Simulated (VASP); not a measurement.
Runs of VASP 6.6.1 on Y. The structure is that of space group Fd-3m (No. 227), or close to it. The cells are those of the table. This isn't the form of Y at room conditions, which is hcp.

| cell | gap on the mesh (eV) | pressure (GPa) |
| --- | --- | --- |
| a = 4.034 Å, angles 60.0°, 2 atoms | none | (b) |
| a = 4.578 Å, angles 60.0°, 2 atoms | none | 3.8 |
| a = 4.411 Å, angles 60.0°, 2 atoms | none | (a) |
| a = 4.231 Å, angles 60.0°, 2 atoms | none | 10.2 |
| a = 5.017 Å, angles 60.0°, 2 atoms | none | 0.0 |

Alike in all rows: task single point; level PBE; potentials or basis VASP PAW PBE potentials, release 64 (Y_sv); no spin polarisation; k mesh 11 × 11 × 11; cutoff (eV) 520; smearing fermi-dirac 0.1 eV.

Task: Fill in the values left out.

Result: (a) 5.9; (b) 20.6.

Caveats: the cell stands under pressure (at least some runs).

A k mesh can miss the band edges, and the runs leave out spin-orbit coupling on Y.

A gap of «none» marks levels without a gap at the run's occupations.

Run times: 5 timed runs behind this (PBE single point; inputs of 2 atoms) took 45 s to 3.3 min of wall time each (median 92 s), on one MPI rank of Intel Xeon 8481C or virtual AMD Turin. Launch command: `mpirun -np 1 vasp_std > vasp.out`. The hosts were shared with other jobs, which can slow a run.
